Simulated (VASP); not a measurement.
# GaN (Fm-3m) in VASP: settings compared

The runs below take GaN through single point, with r2SCAN, PBE.

All numbers are computed with VASP 6.6.1; they aren't measurements. Logs are shortened: lines on timing, memory, paths and dates and some standing lists are left out, and cuts for length are marked.

## (1) The cell of the first run

Symmetry: Fm-3m, No. 225, cubic system. The conventional cell has a = 4.217 Å, b = 4.217 Å, c = 4.217 Å, α = 90.00°, β = 90.00°, γ = 90.00°. Ga (site symmetry m-3m) has 6 N at 2.11 Å within 2.8 Å. Within 2.8 Å of N (site symmetry m-3m) lie 6 Ga at 2.11 Å.

## (2) Single point, r2SCAN

POSCAR reads:

```
GaN
1.0
    0.0000000000      2.1085152350      2.1085152350
    2.1085152350      0.0000000000      2.1085152350
    2.1085152350      2.1085152350      0.0000000000
Ga N
1 1
Direct
    0.0000000000      0.0000000000      0.0000000000
    0.5000000000      0.5000000000      0.5000000000
```

INCAR.step1 reads:

```
PREC = Accurate
ENCUT = 660
ISMEAR = 0
SIGMA = 0.01
LREAL = F
LASPH = T
NELM = 120
NBANDS = 16
GGA = PE
ALGO = Normal
EDIFF = 1E-5
LWAVE = T
LCHARG = F
GGA_COMPAT = F
```

INCAR.step2 reads:

```
PREC = Accurate
ENCUT = 660
EDIFF = 1E-6
ISMEAR = 0
SIGMA = 0.01
LREAL = F
LASPH = T
NELM = 120
ALGO = Normal
ISIF = 2
LWAVE = F
LCHARG = T
METAGGA = R2SCAN
LMIXTAU = T
LELF = T
LVHAR = T
NBANDS = 16
ISTART = 1
GGA_COMPAT = F
```

KPOINTS reads:

```
Automatic mesh
0
Gamma
  4 4 4
```

Potentials or basis: VASP PAW PBE potentials, release 64 (Ga_d, N).

Run with:

```sh
$ cat potpaw_PBE.64/Ga_d/POTCAR potpaw_PBE.64/N/POTCAR > POTCAR
$ cp INCAR.step1 INCAR
$ mpirun -np 1 vasp_std > vasp.out
$ cp INCAR.step2 INCAR
$ mpirun -np 1 vasp_std > vasp.out
```

OUTCAR:

```text
PREC = Accurate
   ENCUT = 660
   EDIFF = 1E-6
   ISMEAR = 0
   LREAL = F
   LASPH = T
   NELM = 120
   ISIF = 2
   METAGGA = R2SCAN
   ISTART = 1

 ion  position               nearest neighbor table
   1  0.000  0.000  0.000-   2 2.11   2 2.11   2 2.11   2 2.11   2 2.11   2 2.11
   2  0.500  0.500  0.500-   1 2.11   1 2.11   1 2.11   1 2.11   1 2.11   1 2.11

  LATTYP: Found a face centered cubic cell.
 ALAT       =     4.2170304700

  Lattice vectors:

 A1 = (   0.0000000000,   2.1085152350,   2.1085152350)
 A2 = (   2.1085152350,   0.0000000000,   2.1085152350)
 A3 = (   2.1085152350,   2.1085152350,   0.0000000000)

Analysis of symmetry for initial positions (statically):
=====================================================================
 Subroutine PRICEL returns:
 Original cell was already a primitive cell.

 Routine SETGRP: Setting up the symmetry group for a
 face centered cubic supercell.

 Subroutine GETGRP returns: Found 48 space group operations
 (whereof 48 operations were pure point group operations)
 out of a pool of 48 trial point group operations.

The static configuration has the point symmetry O_h .

Analysis of symmetry for dynamics (positions and initial velocities):
=====================================================================
 Subroutine PRICEL returns:
 Original cell was already a primitive cell.

 Routine SETGRP: Setting up the symmetry group for a
 face centered cubic supercell.

 Subroutine GETGRP returns: Found 48 space group operations
 (whereof 48 operations were pure point group operations)
 out of a pool of 48 trial point group operations.

The dynamic configuration has the point symmetry O_h .

 Subroutine INISYM returns: Found 48 space group operations
 (whereof 48 operations are pure point group operations),
 and found     1 'primitive' translations

----------------------------------------------------------------------------------------

                                     Primitive cell

  volume of cell :      18.7482

  direct lattice vectors                    reciprocal lattice vectors
     0.000000000  2.108515235  2.108515235    -0.237133691  0.237133691  0.237133691
     2.108515235  0.000000000  2.108515235     0.237133691 -0.237133691  0.237133691
     2.108515235  2.108515235  0.000000000     0.237133691  0.237133691 -0.237133691

  length of vectors
[... 64 lines left out ...]
   NELM   =    120;   NELMIN=  2; NELMDL=  0     # of ELM steps
   EDIFF  = 0.1E-05   stopping-criterion for ELM
   LREAL  =      F    real-space projection
   EDIFFG = 0.1E-04   stopping-criterion for IOM
   NSW    =      0    number of steps for IOM
   IBRION =     -1    ionic relax: 0-MD 1-quasi-New 2-CG
   NFREE  =      0    steps in history (QN), initial steepest desc. (CG)
   ISIF   =      2    stress and relaxation
   ISYM   =      2    0-nonsym 1-usesym 2-fastsym
   POTIM  = 0.5000    time-step for ionic-motion
   TEBEG  =    0.0;   TEEND  =   0.0 temperature during run
   PSTRESS=    0.0 pullay stress
   NELECT =      18.0000    total number of electrons
   NUPDOWN=      -1.0000    fix difference up-down
   EMIN   =  10.00;   EMAX   =-10.00  energy-range for DOS
   EFERMI =   0.00;   METHOD = LEGACY
   ISMEAR =     0;   SIGMA  =   0.01  broadening in eV -4-tet -1-fermi 0-gaus
   EFERMI_NEDOS =   21; number of points for ismear=-14 and -15
   IALGO  =     38    algorithm
   IMIX   =      4    mixing-type and parameters
     AMIX     =   0.40;   BMIX     =  1.00
     AMIX_MAG =   1.60;   BMIX_MAG =  1.00
  volume/ion in A,a.u.               =       9.37        63.26
  Fermi-wavevector in a.u.,A,eV,Ry     =   1.615024  3.051952 35.488101  2.608302
  Thomas-Fermi vector in A             =   2.709838
   LORBIT       =      0    0 simple, 1 ext, 2 COOP (PROOUT), +10 PAW based schemes
   METAGGA = R2SCAN    functional components
   LHFCALC =     F    Hartree Fock is set to
   AEXX    =    0.0000 exact exchange contribution
   IVDW    =     0    specifies the selected vdW correction
   LEPSILON=     F    determine dielectric tensor
   LRPA    =     F    only Hartree local field effects (RPA)
 non-spin polarized calculation
 Gauss-broadening in eV      SIGMA  =   0.01
  energy-cutoff  :      660.00
  volume of cell :       18.75
 maximum number of plane-waves:       740
 NGX is ok and might be reduce to    28
   NGX = 13   NGY = 13   NGZ = 13

 number of electron      17.9999998 magnetization

 Free energy of the ion-electron system (eV)
  ---------------------------------------------------
  ext. energy  EPLUGINS =         0.00000000
  ---------------------------------------------------
  free energy    TOTEN  =       -20.85333582 eV

  energy without entropy =      -20.85333582  energy(sigma->0) =      -20.85333582

 E-fermi :   7.7489     XC(G=0): -14.2064

 val. band max:        7.6407204876   @ k =   0.5000   0.0000   0.0000
 cond. band min:       8.9022669428   @ k =   0.5000   0.5000   0.0000
 fundamental gap:      1.2615464552
 Fermi energy:         7.7488511066

 k-point     1 :       0.0000    0.0000    0.0000
  band No.  band energies     occupation
      1     -10.3361      2.00000
      2      -6.6792      2.00000
      3      -6.6792      2.00000
      4      -6.6792      2.00000
      5      -6.6092      2.00000
      6      -6.6092      2.00000
[... 129 lines left out ...]
      3      -6.6707      2.00000
      4      -6.6707      2.00000
      5      -6.3992      2.00000
      6      -4.0369      2.00000
[... 8 lines left out ...]
     15      27.5315      0.00000
     16      36.6470      0.00000

------------------------ aborting loop because EDIFF is reached ----------------------------------------

  FORCE on cell =-STRESS in cart. coord.  units (eV):
  Direction    XX          YY          ZZ          XY          YZ          ZX
  --------------------------------------------------------------------------------------
  -------------------------------------------------------------------------------------
  Total        0.0806400      0.0806400      0.0806400     -0.0000000     -0.0000000      0.0000000
  in kB        6.8912967      6.8912967      6.8912967     -0.0000000     -0.0000000      0.0000000
  external PRESSURE =       6.8912967 kB  Pullay stress =       0.0000000 kB

 VOLUME and BASIS-vectors are now :
 -----------------------------------------------------------------------------
  energy-cutoff  :      660.00
  volume of cell :       18.75
      direct lattice vectors                 reciprocal lattice vectors
     0.000000000  2.108515235  2.108515235    -0.237133691  0.237133691  0.237133691
     2.108515235  0.000000000  2.108515235     0.237133691 -0.237133691  0.237133691
     2.108515235  2.108515235  0.000000000     0.237133691  0.237133691 -0.237133691

 POSITION                                       TOTAL-FORCE (eV/Angst)
 -----------------------------------------------------------------------------------
      0.00000      0.00000      0.00000         0.000000     -0.000000      0.000000
      2.10852      2.10852      2.10852        -0.000000      0.000000     -0.000000
 -----------------------------------------------------------------------------------
    total drift:                                0.000000      0.000000      0.000000

  FREE ENERGIE OF THE ION-ELECTRON SYSTEM (eV)
  ---------------------------------------------------
  free  energy   TOTEN  =       -20.8533358228 eV

  energy  without entropy=      -20.8533358228  energy(sigma->0) =      -20.85333582
```

OSZICAR.step1:

```text
N       E                     dE             d eps       ncg     rms          rms(c)
DAV:   1     0.906624141946E+02    0.90662E+02   -0.10929E+04   296   0.254E+03
DAV:   2    -0.684440745998E+01   -0.97507E+02   -0.92344E+02   288   0.396E+02
DAV:   3    -0.129033570505E+02   -0.60589E+01   -0.60415E+01   288   0.782E+01
DAV:   4    -0.129754598529E+02   -0.72103E-01   -0.72098E-01   344   0.949E+00
DAV:   5    -0.129763054865E+02   -0.84563E-03   -0.84563E-03   288   0.920E-01    0.747E+00
DAV:   6    -0.110695527852E+02    0.19068E+01   -0.42389E+00   352   0.409E+01    0.240E+00
DAV:   7    -0.110644907847E+02    0.50620E-02   -0.29052E-01   272   0.535E+00    0.154E+00
DAV:   8    -0.110517046392E+02    0.12786E-01   -0.29509E-02   320   0.247E+00    0.418E-01
DAV:   9    -0.110500921349E+02    0.16125E-02   -0.68551E-03   328   0.215E+00    0.106E-01
DAV:  10    -0.110500537561E+02    0.38379E-04   -0.41397E-04   328   0.266E-01    0.270E-02
DAV:  11    -0.110500617712E+02   -0.80151E-05   -0.50968E-05   296   0.100E-01
   1 F= -.11050062E+02 E0= -.11050062E+02  d E =-.222609E-41
```

Wall time 22 s (1 thread of AMD EPYC 7R13 (Zen 3), shared host); peak memory 0.13 GiB.

What came out:

```yaml
Free_energy: -20.8533 eV
Pressure: 0.7 GPa
Band_gap_on_the_k_mesh: 1.26 eV, indirect (least direct gap 3.38 eV)
```

Caveat: the k points lie up to 0.65 Å⁻¹ apart; the PAW data sets were made with another functional, which shifts forces and pressure a little. r2SCAN opens gaps a little over a GGA but as a rule still falls short of measured ones.

## (3) Single point, r2SCAN

POSCAR is that of step 2.

INCAR.step1 reads:

```
ALGO = Normal
EDIFF = 1E-5
ENCUT = 660
GGA = PE
GGA_COMPAT = F
ISMEAR = 0
LASPH = T
LCHARG = F
LREAL = F
LWAVE = T
NBANDS = 16
NELM = 120
PREC = Accurate
SIGMA = 0.01
```

INCAR.step2 reads:

```
ALGO = Normal
EDIFF = 1E-6
ENCUT = 660
GGA_COMPAT = F
ISIF = 2
ISMEAR = 0
ISTART = 1
LASPH = T
LCHARG = F
LMIXTAU = T
LREAL = F
LWAVE = F
METAGGA = R2SCAN
NBANDS = 16
NELM = 120
PREC = Accurate
SIGMA = 0.01
```

KPOINTS reads:

```
k-points
0
Gamma
  6 6 6
```

Potentials or basis: VASP PAW PBE potentials, release 64 (Ga_d, N).

Run with:

```sh
$ cat potpaw_PBE.64/Ga_d/POTCAR potpaw_PBE.64/N/POTCAR > POTCAR
$ cp INCAR.step1 INCAR
$ mpirun -np 1 vasp_std > vasp.out
$ cp INCAR.step2 INCAR
$ mpirun -np 1 vasp_std > vasp.out
```

OUTCAR:

```text
EDIFF = 1E-6
   ENCUT = 660
   ISIF = 2
   ISMEAR = 0
   ISTART = 1
   LASPH = T
   LREAL = F
   METAGGA = R2SCAN
   NELM = 120
   PREC = Accurate

 ion  position               nearest neighbor table
   1  0.000  0.000  0.000-   2 2.11   2 2.11   2 2.11   2 2.11   2 2.11   2 2.11
   2  0.500  0.500  0.500-   1 2.11   1 2.11   1 2.11   1 2.11   1 2.11   1 2.11

  LATTYP: Found a face centered cubic cell.
 ALAT       =     4.2170304700

  Lattice vectors:

[... 481 lines left out ...]
------------------------ aborting loop because EDIFF is reached ----------------------------------------

  FORCE on cell =-STRESS in cart. coord.  units (eV):
  Direction    XX          YY          ZZ          XY          YZ          ZX
  --------------------------------------------------------------------------------------
  -------------------------------------------------------------------------------------
  Total        0.1293020      0.1293020      0.1293020     -0.0000000      0.0000000      0.0000000
  in kB       11.0498305     11.0498305     11.0498305     -0.0000000      0.0000000      0.0000000
  external PRESSURE =      11.0498305 kB  Pullay stress =       0.0000000 kB

 VOLUME and BASIS-vectors are now :
 -----------------------------------------------------------------------------
  energy-cutoff  :      660.00
  volume of cell :       18.75
      direct lattice vectors                 reciprocal lattice vectors
     0.000000000  2.108515235  2.108515235    -0.237133691  0.237133691  0.237133691
     2.108515235  0.000000000  2.108515235     0.237133691 -0.237133691  0.237133691
     2.108515235  2.108515235  0.000000000     0.237133691  0.237133691 -0.237133691

 POSITION                                       TOTAL-FORCE (eV/Angst)
 -----------------------------------------------------------------------------------
      0.00000      0.00000      0.00000         0.000000      0.000000      0.000000
      2.10852      2.10852      2.10852        -0.000000     -0.000000     -0.000000
 -----------------------------------------------------------------------------------
    total drift:                                0.000000      0.000000      0.000000

  FREE ENERGIE OF THE ION-ELECTRON SYSTEM (eV)
  ---------------------------------------------------
  free  energy   TOTEN  =       -20.9668265169 eV

  energy  without entropy=      -20.9668265169  energy(sigma->0) =      -20.96682652
```

OUTCAR.step1:

```text
EDIFF = 1E-5
   ENCUT = 660
   GGA = PE
   ISMEAR = 0
   LASPH = T
[... 514 lines left out ...]
 -----------------------------------------------------------------------------------
      0.00000      0.00000      0.00000        -0.000000      0.000000      0.000000
      2.10852      2.10852      2.10852         0.000000     -0.000000     -0.000000
 -----------------------------------------------------------------------------------
    total drift:                                0.000000      0.000000      0.000000

  FREE ENERGIE OF THE ION-ELECTRON SYSTEM (eV)
  ---------------------------------------------------
  free  energy   TOTEN  =       -11.1764705449 eV

  energy  without entropy=      -11.1764705449  energy(sigma->0) =      -11.17647054
```

OSZICAR.step1:

```text
N       E                     dE             d eps       ncg     rms          rms(c)
DAV:   1     0.945184529520E+02    0.94518E+02   -0.10330E+04   568   0.242E+03
DAV:   2    -0.677609197393E+01   -0.10129E+03   -0.93445E+02   608   0.380E+02
DAV:   3    -0.129451494901E+02   -0.61691E+01   -0.61462E+01   544   0.813E+01
DAV:   4    -0.130196131254E+02   -0.74464E-01   -0.74453E-01   720   0.988E+00
DAV:   5    -0.130204522969E+02   -0.83917E-03   -0.83917E-03   536   0.939E-01    0.737E+00
DAV:   6    -0.111986596954E+02    0.18218E+01   -0.43725E+00   736   0.407E+01    0.235E+00
DAV:   7    -0.111909468799E+02    0.77128E-02   -0.23396E-01   576   0.511E+00    0.154E+00
DAV:   8    -0.111781935480E+02    0.12753E-01   -0.31347E-02   616   0.231E+00    0.489E-01
DAV:   9    -0.111764726018E+02    0.17209E-02   -0.65650E-03   640   0.198E+00    0.108E-01
DAV:  10    -0.111764778100E+02   -0.52082E-05   -0.59189E-04   592   0.327E-01    0.189E-02
DAV:  11    -0.111764705449E+02    0.72652E-05   -0.52813E-05   648   0.879E-02
   1 F= -.11176471E+02 E0= -.11176471E+02  d E =-.541073E-32
```

Wall time 32 s (1 thread of AMD EPYC 7R13 (Zen 3), shared host); peak memory 0.14 GiB.

Results:

```
Free energy            : -20.9668 eV
Pressure               : 1.1 GPa
Band gap on the k mesh : 1.13 eV, indirect (least direct gap 3.40 eV)
```

Caveat: the k points lie up to 0.43 Å⁻¹ apart; the PAW data sets were made with another functional, which shifts forces and pressure a little.

## (4) Single point, PBE

INCAR reads:

```
SYSTEM = GaN
PREC = Accurate
ENCUT = 600
EDIFF = 1E-6
ISMEAR = 0
SIGMA = 0.01
LREAL = .FALSE.
LASPH = .TRUE.
NELM = 120
ALGO = Normal
ISIF = 2
LWAVE = .FALSE.
LCHARG = .TRUE.
GGA = PE
LELF = .TRUE.
LVHAR = .TRUE.
NBANDS = 16
GGA_COMPAT = .FALSE.
```

KPOINTS reads:

```
Automatic mesh
0
G
  10 10 10
  0 0 0
```

POSCAR is that of step 3.

Run with:

```sh
$ cat potpaw_PBE.64/Ga_d/POTCAR potpaw_PBE.64/N/POTCAR > POTCAR
$ mpirun -np 1 vasp_std > vasp.out
```

It took 12 s on 1 thread of AMD EPYC 7R13 (Zen 3), shared host; peak memory 0.12 GiB.

The run converged. Its results:

| Quantity | Value |
| --- | --- |
| Free energy | -11.1870 eV |
| Pressure | 8.9 GPa |
| Band gap on the k mesh | 0.66 eV, indirect (least direct gap 2.83 eV) |

Levels at points of the mesh, in eV from the valence-band top:
```csv
k point,band 5,band 6,band 7,band 8,band 9,band 10,band 11,band 12,band 13,band 14
"(0.00, 0.00, 0.00)",-13.86,-13.86,-0.49,-0.49,-0.49,2.34,14.79,14.79,14.79,15.95
"(0.50, 0.00, 0.00)",-13.73,-13.73,-8.26,-0.14,-0.14,4.75,9.16,9.16,9.52,16.45
"(0.50, 0.50, 0.00)",-13.67,-10.95,-7.15,-3.04,-3.04,0.66,7.86,12.02,14.62,14.62
```

## (5) Summary

```csv
level,k mesh,cutoff (eV),gap on the mesh (eV),pressure (GPa)
r2SCAN,4 × 4 × 4,660,1.26,0.7
r2SCAN,6 × 6 × 6,660,1.13,1.1
PBE,10 × 10 × 10,600,0.66,8.9
```

Alike in all rows: task single point; potentials or basis VASP PAW PBE potentials, release 64 (Ga_d, N); no spin polarisation; cell as given; smearing gaussian 0.01 eV.

Caveats: some runs use coarse meshes; the PAW data sets were made with another functional, which shifts forces and pressure a little (some runs).

Total energies depend on the potentials used, so only differences within one code and one set of settings carry meaning.
